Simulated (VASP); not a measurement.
Input of a VASP 6.6.1 run:

INCAR

```
SYSTEM = AgO
PREC = Accurate
ENCUT = 520
EDIFF = 1E-6
ISMEAR = 0
SIGMA = 0.15
LREAL = .False.
LASPH = .True.
NELM = 60
ALGO = Normal
ISIF = 2
LWAVE = .False.
LCHARG = .False.
GGA = PS
NBANDS = 16
```

KPOINTS

```
Automatic mesh
0
Gamma
  18 18 18
  0 0 0
```

POSCAR

```
AgO
1.0
    0.0000000000      2.2876000000      2.4080000000
    2.2876000000      0.0000000000      2.4080000000
    2.2876000000      2.2876000000      0.0000000000
Ag O
1 1
Direct
    0.0000000000      0.0000000000      0.0000000000
    0.7500000000      0.7500000000      0.7500000000
```

Potentials or basis: VASP PAW PBE potentials, release 64 (Ag, O).

Launch:

```console
$ cat potpaw_PBE.64/Ag/POTCAR potpaw_PBE.64/O/POTCAR > POTCAR
$ mpirun -np 1 vasp_std > vasp.out
```

Task: Predict the band gap on the k mesh.

Result: Zero (an odd number of electrons rules out a gap without spin polarisation).

Task: Predict the pressure.

Result: 31.2 GPa.

Stress tensor (GPa, compression positive):
```
30.03  0.00  0.00
 0.00 30.03  0.00
 0.00  0.00 33.53
```

Caveat: the cell differs from its parent crystal (strain -0.050 along x and y, +0.000 along z); the cell stands under pressure; the PAW data sets were made with another functional, which shifts forces and pressure a little; an odd number of electrons without spin polarisation forces a metal; a magnetic or distorted state may lie lower.

Time and hardware: the PBEsol single point behind this (2 atoms in its input) took 3.4 min of wall time on one MPI rank of Intel Xeon Platinum 8488C (Sapphire Rapids). The host was shared, so the time is rough.
